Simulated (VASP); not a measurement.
# C in VASP: single point with PBE

Aim: the single point of C with PBE.

Program: VASP 6.6.1. These are calculated values, not measurements. Logs are shortened: lines on timing, memory, paths and dates and some standing lists are left out, and cuts for length are marked.

## Step 1: The cell of the first run

The cell holds a slab with vacuum, 8 atoms: a = 2.526 Å, b = 3.572 Å, c = 17.788 Å, α = 90.00°, β = 90.00°, γ = 90.00°.

## Step 2: Single point, PBE

Contents of INCAR:

```
PREC = Accurate ; ENCUT = 520
EDIFF = 1E-6 ; ISMEAR = 0
SIGMA = 0.03 ; LREAL = F
LASPH = T ; NELM = 120
ALGO = Normal ; ISIF = 2
LWAVE = F ; LCHARG = F
LDIPOL = T ; IDIPOL = 3
DIPOL = 0.5 0.5 0.500 ; GGA = PE
NBANDS = 26 ; GGA_COMPAT = F
NELMDL = -8
```

Contents of KPOINTS:

```
regular mesh
0
Gamma
  10 8 1
```

Contents of POSCAR:

```
C
1.0
    2.5255209498      0.0000000000      0.0000000000
    0.0000000000      3.5716260375      0.0000000000
    0.0000000000      0.0000000000     17.7883314375
C
8
Direct
    0.0000000000      0.0305913852      0.4037127018
    0.5000000000      0.2194086148      0.4037127018
    0.5000000000      0.5124738577      0.4603787756
    0.0000000000      0.7375261423      0.4603787756
    0.0000000000      0.0124738537      0.5396212247
    0.5000000000      0.2375261463      0.5396212247
    0.5000000000      0.5305913841      0.5962872979
    0.0000000000      0.7194086159      0.5962872979
```

Potentials or basis: VASP PAW PBE potentials, release 64 (C).

Command:

```bash
> cat potpaw_PBE.64/C/POTCAR > POTCAR
> mpirun -np 1 vasp_std > vasp.out
```

OUTCAR:

```text
PREC = Accurate
   ENCUT = 520
   EDIFF = 1E-6
   ISMEAR = 0
   LREAL = F
   LASPH = T
   NELM = 120
   ISIF = 2
   GGA = PE
   NELMDL = -8

 ion  position               nearest neighbor table
   1  0.000  0.031  0.404-   2 1.43   2 1.43   4 1.45
   2  0.500  0.219  0.404-   1 1.43   1 1.43   3 1.45
   3  0.500  0.512  0.460-   2 1.45   4 1.50   4 1.50   6 1.72
   4  0.000  0.738  0.460-   1 1.45   3 1.50   3 1.50   5 1.72
   5  0.000  0.012  0.540-   8 1.45   6 1.50   6 1.50   4 1.72
   6  0.500  0.238  0.540-   7 1.45   5 1.50   5 1.50   3 1.72
   7  0.500  0.531  0.596-   8 1.43   8 1.43   6 1.45
   8  0.000  0.719  0.596-   7 1.43   7 1.43   5 1.45

  LATTYP: Found a simple orthorhombic cell.
 ALAT       =     2.5255209498
 B/A-ratio  =     1.4142135854
 C/A-ratio  =     7.0434305599

  Lattice vectors:

 A1 = (   2.5255209498,   0.0000000000,   0.0000000000)
 A2 = (   0.0000000000,   3.5716260375,   0.0000000000)
 A3 = (   0.0000000000,   0.0000000000,  17.7883314375)

Analysis of symmetry for initial positions (statically):
=====================================================================
 Subroutine PRICEL returns:
 Original cell was already a primitive cell.

 Routine SETGRP: Setting up the symmetry group for a
 simple orthorhombic supercell.

 Subroutine GETGRP returns: Found  8 space group operations
 (whereof  2 operations were pure point group operations)
 out of a pool of  8 trial point group operations.

The static configuration has the point symmetry C_1h.
 The point group associated with its full space group is D_2h.

Analysis of symmetry for dynamics (positions and initial velocities):
=====================================================================
 Subroutine PRICEL returns:
 Original cell was already a primitive cell.

 Routine SETGRP: Setting up the symmetry group for a
 simple orthorhombic supercell.

 Subroutine GETGRP returns: Found  8 space group operations
 (whereof  2 operations were pure point group operations)
 out of a pool of  8 trial point group operations.

The dynamic configuration has the point symmetry C_1h.
 The point group associated with its full space group is D_2h.

 Subroutine INISYM returns: Found  8 space group operations
 (whereof  2 operations are pure point group operations),
 and found     1 'primitive' translations

----------------------------------------------------------------------------------------

[... 118 lines left out ...]
   EFERMI =   0.00;   METHOD = LEGACY
   ISMEAR =     0;   SIGMA  =   0.03  broadening in eV -4-tet -1-fermi 0-gaus
   EFERMI_NEDOS =   21; number of points for ismear=-14 and -15
   IALGO  =     38    algorithm
   IMIX   =      4    mixing-type and parameters
     AMIX     =   0.40;   BMIX     =  1.00
     AMIX_MAG =   1.60;   BMIX_MAG =  1.00
  volume/ion in A,a.u.               =      20.06       135.35
  Fermi-wavevector in a.u.,A,eV,Ry     =   0.956476  1.807478 12.447241  0.914846
  Thomas-Fermi vector in A             =   2.085408
   LORBIT       =      0    0 simple, 1 ext, 2 COOP (PROOUT), +10 PAW based schemes
   GGA     = PE    functional components
   LHFCALC =     F    Hartree Fock is set to
   AEXX    =    0.0000 exact exchange contribution
   IVDW    =     0    specifies the selected vdW correction
   LEPSILON=     F    determine dielectric tensor
   LRPA    =     F    only Hartree local field effects (RPA)
 non-spin polarized calculation
 Gauss-broadening in eV      SIGMA  =   0.03
  energy-cutoff  :      520.00
  volume of cell :      160.45
 maximum number of plane-waves:      4354
 NGX is ok and might be reduce to    20

 dipolmoment           0.000000      0.000000     -0.000000 electrons x Angstroem

 number of electron      32.0000002 magnetization

 dipolmoment           0.000000      0.000000      0.000000 electrons x Angstroem

 Free energy of the ion-electron system (eV)
  ---------------------------------------------------
  ext. energy  EPLUGINS =         0.00000000
  ---------------------------------------------------
  free energy    TOTEN  =       -67.21538619 eV

  energy without entropy =      -67.21408448  energy(sigma->0) =      -67.21473534

 E-fermi :  -0.7622     XC(G=0):  -4.7207

 val. band max:       -0.7652745151   @ k =   0.4000   0.1250   0.0000
 cond. band min:      -0.7569905237   @ k =   0.1000   0.0000   0.0000
 fundamental gap:      0.0082839913
 Fermi energy:        -0.7621889310

 k-point     1 :       0.0000    0.0000    0.0000
  band No.  band energies     occupation
      1     -22.4072      2.00000
      2     -20.1232      2.00000
      3     -15.4634      2.00000
      4     -14.3484      2.00000
      5     -13.6833      2.00000
      6     -11.6704      2.00000
[... 685 lines left out ...]
     25      10.3186      0.00000
     26      10.3186      0.00000

 [... further k-points ...]

------------------------ aborting loop because EDIFF is reached ----------------------------------------

 vacuum level on the upper side and lower side of the slab       (xc-potential included)        -0.121        -0.121

  FORCE on cell =-STRESS in cart. coord.  units (eV):
  Direction    XX          YY          ZZ          XY          YZ          ZX
  --------------------------------------------------------------------------------------
  -------------------------------------------------------------------------------------
  Total       -1.0720422     17.3748747      0.1139555      0.0000000      0.0000000      0.0000000
  in kB      -10.7045962    173.4922563      1.1378726      0.0000000      0.0000000      0.0000000
  external PRESSURE =      54.6418443 kB  Pullay stress =       0.0000000 kB

 VOLUME and BASIS-vectors are now :
 -----------------------------------------------------------------------------
  energy-cutoff  :      520.00
  volume of cell :      160.45
      direct lattice vectors                 reciprocal lattice vectors
     2.525520950  0.000000000  0.000000000     0.395957911  0.000000000  0.000000000
     0.000000000  3.571626038  0.000000000     0.000000000  0.279984520  0.000000000
     0.000000000  0.000000000 17.788331437     0.000000000  0.000000000  0.056216627

 POSITION                                       TOTAL-FORCE (eV/Angst)
 -----------------------------------------------------------------------------------
      0.00000      0.10926      7.18138         0.000000     -0.005411     -0.034701
      1.26276      0.78365      7.18138         0.000000      0.005411     -0.034701
      1.26276      1.83036      8.18937         0.000000      0.002065      0.026403
      0.00000      2.63417      8.18937        -0.000000     -0.002065      0.026403
      0.00000      0.04455      9.59896        -0.000000      0.002065     -0.026403
      1.26276      0.84835      9.59896        -0.000000     -0.002065     -0.026403
      1.26276      1.89507     10.60696         0.000000     -0.005411      0.034701
      0.00000      2.56946     10.60696        -0.000000      0.005411      0.034701
 -----------------------------------------------------------------------------------
    total drift:                                0.000000      0.000000      0.000000

  FREE ENERGIE OF THE ION-ELECTRON SYSTEM (eV)
  ---------------------------------------------------
  free  energy   TOTEN  =       -67.2153861882 eV

  energy  without entropy=      -67.2140844822  energy(sigma->0) =      -67.21473534

 vacuum level on the upper side and lower side of the slab         4.192         4.192
```

Run time: 5.7 min. Hardware: 1 thread of Intel Xeon (Emerald Rapids), shared host; peak memory 0.29 GiB.

Results:

| Item | Value |
| --- | --- |
| Free energy | -67.2154 eV |
| Largest force | 0.035 eV/Å |
| Band gap on the k mesh | zero (bands 16 and 17 overlap by 0.74 eV) |

Forces in eV/Å, atoms in the order of the input:
```
C    0.000 -0.005 -0.035
C    0.000  0.005 -0.035
C    0.000  0.002  0.026
C    0.000 -0.002  0.026
C    0.000  0.002 -0.026
C    0.000 -0.002 -0.026
C    0.000 -0.005  0.035
C    0.000  0.005  0.035
```
